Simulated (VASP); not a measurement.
Set up this calculation in VASP 6.6.1, as the native input.

```
Task                   : single point
Functional             : LDA
Potentials or basis    : VASP PAW LDA potentials, release 64 (Al, O)
Cutoff                 : 600 eV
k mesh                 : 5 × 5 × 5
Occupations            : gaussian, width 0.01 eV
Spin                   : no spin polarisation
Dipole correction      : no
Further INCAR settings : ALGO = Normal; EDIFF = 1e-06; NBANDS = 20
```

The structure of Al2O3 lies in POSCAR:

```
Al2O3
1.0
    1.5008430000      0.8665120000      5.7667140000
   -1.5008430000      0.8665120000      5.7667140000
    0.0000000000     -1.7330250000      5.7667140000
Al O
2 3
Direct
    0.8087055033      0.8064471187      0.8058194512
    0.3116158145      0.3081449662      0.3020140052
    0.9647443679      0.9731390727      0.9782015907
    0.4124621738      0.4219125251      0.4190859930
    0.1949952578      0.1868122755      0.1959743892
```

One way to write it, as run:

INCAR

```
PREC = Accurate ; ENCUT = 600
EDIFF = 1E-6 ; ISMEAR = 0
SIGMA = 0.01 ; LREAL = False
LASPH = True ; NELM = 120
ALGO = Normal ; ISIF = 2
LWAVE = False ; LCHARG = True
GGA = CA ; LELF = True
LVHAR = True ; NBANDS = 20
GGA_COMPAT = False
```

KPOINTS

```
regular mesh
0
Gamma
  5 5 5
```

Potentials or basis: VASP PAW LDA potentials, release 64 (Al, O).

Launch:

```bash
$ cat potpaw_LDA.64/Al/POTCAR potpaw_LDA.64/O/POTCAR > POTCAR
$ mpirun -np 1 vasp_std > vasp.out
```

It gave:

The pressure is -3.0 GPa. The largest force is 0.950 eV/Å and the band gap on the k mesh is 4.20 eV.

Caveat: the k points lie up to 0.49 Å⁻¹ apart.

Run time: 2.1 min on 1 thread of Intel Xeon 8481C (shared host), peak memory 0.27 GiB.
